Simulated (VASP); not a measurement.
# Au (Fm-3m) in VASP: settings compared

The runs below take Au through relaxation of cell and atoms, single point, with PBE+D3(BJ), r2SCAN0, HF.

Program: VASP 6.6.1. These are calculated values, not measurements. Logs are shortened: lines on timing, memory, paths and dates and some standing lists are left out, and cuts for length are marked.

**1. The cell of the first run**

The structure is cubic, space group Fm-3m (No. 225). Conventional cell: a = 4.150 Å, b = 4.150 Å, c = 4.150 Å, α = 90.00°, β = 90.00°, γ = 90.00°. Au (site symmetry m-3m) has 12 Au at 2.93 Å within 3.9 Å.

**2. Relaxation of cell and atoms, PBE+D3(BJ) (17.87 Å³/atom)**

File POSCAR:

```
Au
1.0
    0.0000000000      2.0749120936      2.0749120936
    2.0749120936      0.0000000000      2.0749120936
    2.0749120936      2.0749120936      0.0000000000
Au
1
Direct
    0.0000000000      0.0000000000      0.0000000000
```

File INCAR.step1:

```
ALGO = Normal ; EDIFF = 1E-7
EDIFFG = -0.002 ; ENCUT = 650
GGA = PE ; GGA_COMPAT = False
IBRION = 2 ; ISIF = 3
ISMEAR = 2 ; IVDW = 12
LASPH = True ; LCHARG = False
LREAL = False ; LWAVE = False
NELM = 120 ; NELMIN = 4
NSW = 80 ; POTIM = 0.5
PREC = Accurate ; SIGMA = 0.05
```

File INCAR.step4:

```
ALGO = Normal ; EDIFF = 1E-7
ENCUT = 650 ; GGA = PE
GGA_COMPAT = False ; ISIF = 2
ISMEAR = 2 ; IVDW = 12
LASPH = True ; LCHARG = False
LREAL = False ; LWAVE = False
NELM = 120 ; PREC = Accurate
SIGMA = 0.05
```

File KPOINTS:

```
Automatic mesh
0
Gamma
  15 15 15
  0 0 0
```

Potentials or basis: VASP PAW PBE potentials, release 64 (Au).

On the command line:

```console
cat potpaw_PBE.64/Au/POTCAR > POTCAR
cp INCAR.step1 INCAR
cp POSCAR.step1 POSCAR
mpirun -np 1 vasp_std > vasp.out
cp CONTCAR POSCAR
mpirun -np 1 vasp_std > vasp.out
cp CONTCAR POSCAR
mpirun -np 1 vasp_std > vasp.out
cp CONTCAR POSCAR
cp INCAR.step4 INCAR
mpirun -np 1 vasp_std > vasp.out
```

OUTCAR:

```text
EDIFF = 1E-7
   ENCUT = 650
   GGA = PE
   ISIF = 2
   ISMEAR = 2
   IVDW = 12
   LASPH = True
   LREAL = False
   NELM = 120
   PREC = Accurate
 IVDW          = 12

 s9            =  0.00000000  s9, scaling of the three-body dispersion

 ion  position               nearest neighbor table
   1  0.000  0.000  0.000-

  LATTYP: Found a face centered cubic cell.
 ALAT       =     4.1004301742

  Lattice vectors:

 A1 = (   0.0000000000,   2.0502150871,   2.0502150871)
 A2 = (   2.0502150871,   0.0000000000,   2.0502150871)
 A3 = (   2.0502150871,   2.0502150871,   0.0000000000)

Analysis of symmetry for initial positions (statically):
=====================================================================
 Subroutine PRICEL returns:
 Original cell was already a primitive cell.

 Routine SETGRP: Setting up the symmetry group for a
 face centered cubic supercell.

 Subroutine GETGRP returns: Found 48 space group operations
 (whereof 48 operations were pure point group operations)
 out of a pool of 48 trial point group operations.

The static configuration has the point symmetry O_h .

Analysis of symmetry for dynamics (positions and initial velocities):
=====================================================================
 Subroutine PRICEL returns:
 Original cell was already a primitive cell.

 Routine SETGRP: Setting up the symmetry group for a
 face centered cubic supercell.

 Subroutine GETGRP returns: Found 48 space group operations
 (whereof 48 operations were pure point group operations)
 out of a pool of 48 trial point group operations.

The dynamic configuration has the point symmetry O_h .

 Subroutine INISYM returns: Found 48 space group operations
 (whereof 48 operations are pure point group operations),
 and found     1 'primitive' translations

----------------------------------------------------------------------------------------

                                     Primitive cell

  volume of cell :      17.2357

  direct lattice vectors                    reciprocal lattice vectors
     0.000000000  2.050215087  2.050215087    -0.243876851  0.243876851  0.243876851
     2.050215087  0.000000000  2.050215087     0.243876851 -0.243876851  0.243876851
     2.050215087  2.050215087  0.000000000     0.243876851  0.243876851 -0.243876851

  length of vectors
     2.899441982  2.899441982  2.899441982     0.422407097  0.422407097  0.422407097

  position of ions in fractional coordinates (direct lattice)
     0.000000000  0.000000000  0.000000000

  ion indices of the primitive-cell ions
   primitive index   ion index
                 1           1

----------------------------------------------------------------------------------------

 KPOINTS: Automatic mesh

Automatic generation of k-mesh.
 Grid dimensions read from file:
 generate k-points for:   15   15   15

 Generating k-lattice:

  Cartesian coordinates                     Fractional coordinates (reciprocal lattice)
    -0.016258457  0.016258457  0.016258457     0.066666667  0.000000000  0.000000000
     0.016258457 -0.016258457  0.016258457     0.000000000  0.066666667  0.000000000
     0.016258457  0.016258457 -0.016258457     0.000000000  0.000000000  0.066666667

  Length of vectors
     0.028160473  0.028160473  0.028160473

  Shift w.r.t. Gamma in fractional coordinates (k-lattice)
     0.000000000  0.000000000  0.000000000

 Subroutine IBZKPT returns following result:
 ===========================================

 Found    120 irreducible k-points:

 Following reciprocal coordinates:
            Coordinates               Weight
  0.000000  0.000000  0.000000      1.000000
  0.066667  0.000000  0.000000      8.000000
  0.133333  0.000000  0.000000      8.000000
  0.200000  0.000000  0.000000      8.000000
  0.266667  0.000000  0.000000      8.000000
  0.333333  0.000000  0.000000      8.000000
[... 16 lines left out ...]
  0.133333  0.133333  0.000000      6.000000
  0.200000  0.133333  0.000000     24.000000
 [... further k-points ...]
   k-points           NKPTS =    120   k-points in BZ     NKDIM =    120   number of bands    NBANDS=      9
   number of dos      NEDOS =    301   number of ions     NIONS =      1
   total plane-waves  NPLWV =  13824
   dimension x,y,z NGX =    24 NGY =   24 NGZ =   24
   dimension x,y,z NGXF=    48 NGYF=   48 NGZF=   48
   ions per type =               1
   NGX,Y,Z   is equivalent  to a cutoff of  13.76, 13.76, 13.76 a.u.
   NGXF,Y,Z  is equivalent  to a cutoff of  27.52, 27.52, 27.52 a.u.
 SYSTEM =  unknown system
   PREC   = accura    normal or accurate (medium, high low for compatibility)
   ISTART =      0    job   : 0-new  1-cont  2-samecut
   ICHARG =      2    charge: 1-file 2-atom 10-const
   ISPIN  =      1    spin polarized calculation?
   LNONCOLLINEAR =      F non collinear calculations
   LSORBIT =      F    spin-orbit coupling
   LASPH  =      T    aspherical Exc in radial PAW
   ENCUT  =  650.0 eV  47.77 Ry    6.91 a.u.   6.03  6.03  6.03*2*pi/ulx,y,z
   NELM   =    120;   NELMIN=  2; NELMDL=  0     # of ELM steps
   EDIFF  = 0.1E-06   stopping-criterion for ELM
   LREAL  =      F    real-space projection
   EDIFFG = 0.1E-05   stopping-criterion for IOM
   NSW    =      0    number of steps for IOM
   IBRION =     -1    ionic relax: 0-MD 1-quasi-New 2-CG
   NFREE  =      0    steps in history (QN), initial steepest desc. (CG)
   ISIF   =      2    stress and relaxation
   ISYM   =      2    0-nonsym 1-usesym 2-fastsym
   POTIM  = 0.5000    time-step for ionic-motion
   TEBEG  =    0.0;   TEEND  =   0.0 temperature during run

   SCALEE = 1.0000    scale energy and forces
   PSTRESS=    0.0 pullay stress
   NELECT =      11.0000    total number of electrons
   NUPDOWN=      -1.0000    fix difference up-down
   EMIN   =  10.00;   EMAX   =-10.00  energy-range for DOS
   EFERMI =   0.00;   METHOD = LEGACY
   ISMEAR =     2;   SIGMA  =   0.05  broadening in eV -4-tet -1-fermi 0-gaus
   EFERMI_NEDOS =   21; number of points for ismear=-14 and -15
   IALGO  =     38    algorithm
   IMIX   =      4    mixing-type and parameters
     AMIX     =   0.40;   BMIX     =  1.00
     AMIX_MAG =   1.60;   BMIX_MAG =  1.00
  volume/ion in A,a.u.               =      17.24       116.31
  Fermi-wavevector in a.u.,A,eV,Ry     =   1.409493  2.663556 27.030299  1.986671
  Thomas-Fermi vector in A             =   2.531543
   LORBIT       =      0    0 simple, 1 ext, 2 COOP (PROOUT), +10 PAW based schemes
   GGA     = PE    functional components
   LHFCALC =     F    Hartree Fock is set to
   AEXX    =    0.0000 exact exchange contribution
   IVDW    =    12    specifies the selected vdW correction
   LEPSILON=     F    determine dielectric tensor
   LRPA    =     F    only Hartree local field effects (RPA)

   CSHIFT  =0.1000    complex shift for real part using Kramers Kronig

   OMEGAMAX=  -1.0    maximum frequency
 non-spin polarized calculation
 Methfessel and Paxton  Order N= 2 SIGMA  =   0.05
  energy-cutoff  :      650.00
  volume of cell :       17.24
 maximum number of plane-waves:       663
   NGX = 13   NGY = 13   NGZ = 13

 number of electron      11.0000000 magnetization

 Free energy of the ion-electron system (eV)
  ---------------------------------------------------
  ext. energy  EPLUGINS =         0.00000000
  ---------------------------------------------------
  free energy    TOTEN  =        -3.20571973 eV

  energy without entropy =       -3.20571153  energy(sigma->0) =       -3.20571768

 E-fermi :   9.4891     XC(G=0): -12.6497

 val. band max:        9.4782301885   @ k =  -0.2667   0.2667   0.0000
 cond. band min:       9.4969664324   @ k =   0.4667   0.3333   0.0000
 fundamental gap:      0.0187362439
 Fermi energy:         9.4890971880

 k-point     1 :       0.0000    0.0000    0.0000
  band No.  band energies     occupation
      1      -0.4500      2.00000
      2       4.6529      2.00000
      3       4.6529      2.00000
      4       4.6529      2.00000
      5       6.1370      2.00000
      6       6.1370      2.00000
      7      23.8237      0.00000
      8      27.7586      0.00000
      9      27.7586      0.00000

 k-point     2 :       0.0667    0.0000    0.0000
  band No.  band energies     occupation
      1      -0.2966      2.00000
      2       4.6036      2.00000
      3       4.7051      2.00000
      4       4.7051      2.00000
      5       6.1137      2.00000
      6       6.1137      2.00000
      7      24.0000      0.00000
      8      26.7805      0.00000
      9      27.9382      0.00000

 k-point     3 :       0.1333    0.0000    0.0000
  band No.  band energies     occupation
      1       0.1454      2.00000
      2       4.4898      2.00000
      3       4.8312      2.00000
      4       4.8312      2.00000
      5       6.0781      2.00000
      6       6.0781      2.00000
      7      24.2028      0.00000
      8      25.0496      0.00000
      9      28.4276      0.00000

 k-point     4 :       0.2000    0.0000    0.0000
  band No.  band energies     occupation
      1       0.8037      2.00000
      2       4.4209      2.00000
      3       4.9318      2.00000
      4       4.9318      2.00000
      5       6.1349      2.00000
      6       6.1349      2.00000
      7      22.2809      0.00000
      8      24.9888      0.00000
      9      29.0120      0.00000
[... 205 lines left out ...]
 k-point    22 :      -0.0667    0.0667    0.0000
  band No.  band energies     occupation
      1      -0.0458      2.00000
      2       4.5087      2.00000
      3       4.7779      2.00000
      4       4.8141      2.00000
      5       5.9997      2.00000
      6       6.1682      2.00000
      7      24.2545      0.00000
      8      25.8684      0.00000
      9      27.4905      0.00000

 k-point    23 :       0.1333    0.1333    0.0000
  band No.  band energies     occupation
      1       0.3490      2.00000
      2       4.2629      2.00000
      3       5.0141      2.00000
      4       5.0141      2.00000
      5       5.7317      2.00000
      6       6.3109      2.00000
      7      24.7556      0.00000
      8      26.1221      0.00000
      9      26.9346      0.00000

 k-point    24 :       0.2000    0.1333    0.0000
  band No.  band energies     occupation
      1       0.8540      2.00000
      2       4.0914      2.00000
      3       5.1401      2.00000
      4       5.1893      2.00000
      5       5.6637      2.00000
      6       6.4102      2.00000
      7      24.2570      0.00000
      8      25.3101      0.00000
      9      26.4221      0.00000

 [... further k-points ...]

------------------------ aborting loop because EDIFF is reached ----------------------------------------

 Edisp (eV)   -0.65772

 E8    (eV) :    -0.2956

  FORCE on cell =-STRESS in cart. coord.  units (eV):
  Direction    XX          YY          ZZ          XY          YZ          ZX
  --------------------------------------------------------------------------------------
  -------------------------------------------------------------------------------------
  Total       0.00151     0.00151     0.00151     0.00000     0.00000     0.00000
  in kB       0.14023     0.14023     0.14023     0.00000     0.00000     0.00000
  external pressure =        0.14 kB  Pullay stress =        0.00 kB

 VOLUME and BASIS-vectors are now :
 -----------------------------------------------------------------------------
  energy-cutoff  :      650.00
  volume of cell :       17.24
      direct lattice vectors                 reciprocal lattice vectors
     0.000000000  2.050215087  2.050215087    -0.243876851  0.243876851  0.243876851
     2.050215087  0.000000000  2.050215087     0.243876851 -0.243876851  0.243876851
     2.050215087  2.050215087  0.000000000     0.243876851  0.243876851 -0.243876851

 POSITION                                       TOTAL-FORCE (eV/Angst)
 -----------------------------------------------------------------------------------
      0.00000      0.00000      0.00000         0.000000      0.000000      0.000000
 -----------------------------------------------------------------------------------
    total drift:                               -0.000000     -0.000000     -0.000000

  FREE ENERGIE OF THE ION-ELECTRON SYSTEM (eV)
  ---------------------------------------------------
  free  energy   TOTEN  =        -3.8634435380 eV

  energy  without entropy=       -3.8634353295  energy(sigma->0) =       -3.86344149
```

Wall time 4.7 min (1 thread of AMD EPYC, shared host); peak memory 0.15 GiB.

Results:

```
Free energy                           : -3.8634 eV
Relaxed volume                        : 17.24 Å³/atom
Relaxed cell                          : a = 2.899 Å, b = 2.899 Å, c = 2.899 Å, α = 60.00°, β = 60.00°, γ = 60.00°
Space group after relaxing (to 0.1 Å) : Fm-3m (No. 225)
Energy gained by relaxing             : 10.8 meV/atom
Ionic steps                           : 8
Pressure after relaxing               : 0.0 GPa
Band gap on the k mesh                : zero (an odd number of electrons rules out a gap without spin polarisation)
Dispersion energy per atom            : -0.658 eV
```

Step by step:
| step | energy change (eV) | largest force (eV/Å) | pressure (GPa) | volume (Å³) |
| --- | --- | --- | --- | --- |
| 1 | 0.0000 | 0.0000 | -5.26 | 17.87 |
| 2 | 0.0124 | 0.0000 | 9.33 | 16.39 |
| 3 | -0.0108 | 0.0000 | -0.06 | 17.24 |
| 4 | -0.0108 | 0.0000 | 0.06 | 17.23 |
| 5 | -0.0108 | 0.0000 | -0.07 | 17.24 |
| 6 | -0.0108 | 0.0000 | 0.01 | 17.24 |
| 7 | -0.0108 | 0.0000 | 0.01 | 17.24 |
| 8 | -0.0108 | 0.0000 | 0.01 | 17.24 |

Final structure:
```cif
data_structure
_symmetry_space_group_name_H-M 'P 1'
_symmetry_Int_Tables_number 1
_cell_length_a 2.8994
_cell_length_b 2.8994
_cell_length_c 2.8994
_cell_angle_alpha 60.000
_cell_angle_beta 60.000
_cell_angle_gamma 60.000
_cell_volume 17.24
loop_
_atom_site_label
_atom_site_type_symbol
_atom_site_fract_x
_atom_site_fract_y
_atom_site_fract_z
_atom_site_occupancy
Au1 Au 0.00000 0.00000 0.00000 1
```

Caveat: spin-orbit coupling is left out, which moves the levels of the heavy elements.

[end of part 1 of 2]

The gap in the log of VASP goes by the Fermi energy; the results here count the filled bands.